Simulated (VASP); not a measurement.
Te2Mo, a slab with vacuum:

```
CELL_PARAMETERS angstrom
3.56136 0.00000 0.00000
-1.78068 3.08423 0.00000
0.00000 0.00000 31.53418
ATOMIC_POSITIONS crystal
Mo 0.33333 0.66667 0.28540
Te 0.66667 0.33333 0.34214
Te 0.66667 0.33333 0.22867
```

Base run:

```yaml
Program: VASP 6.6.1
Functional: LDA
Potentials_or_basis: VASP PAW LDA potentials, release 64 (Mo_sv, Te)
Cutoff: 520 eV
k_mesh: 12 × 12 × 1
Occupations: gaussian, width 0.01 eV
Spin: no spin polarisation
```

Its results: band gap on the k mesh 1.04 eV, direct; largest force 0.363 eV/Å.

Task: The run is repeated on the same cell with these changes: functional from LDA to r2SCAN; potentials or basis from VASP PAW LDA potentials, release 64 (Mo_sv, Te) to VASP PAW PBE potentials, release 64 (Mo_sv, Te). What comes out?

Result: Band gap on the k mesh 1.12 eV, direct; largest force 0.026 eV/Å.

Caveats: spin-orbit coupling is left out, which moves the levels of the heavy elements; the PAW data sets were made with another functional, which shifts forces and pressure a little (some runs).

A k mesh can miss the band edges.

Wall time of the runs with 3 atoms in the input: LDA single point, 2 min; r2SCAN single point, 9.1 min. They ran on one MPI rank of Intel Xeon 6975P-C (Granite Rapids). Launch command: `mpirun -np 1 vasp_std > vasp.out`. This isn't a like-for-like benchmark. The hosts were shared with other jobs, which can slow a run.
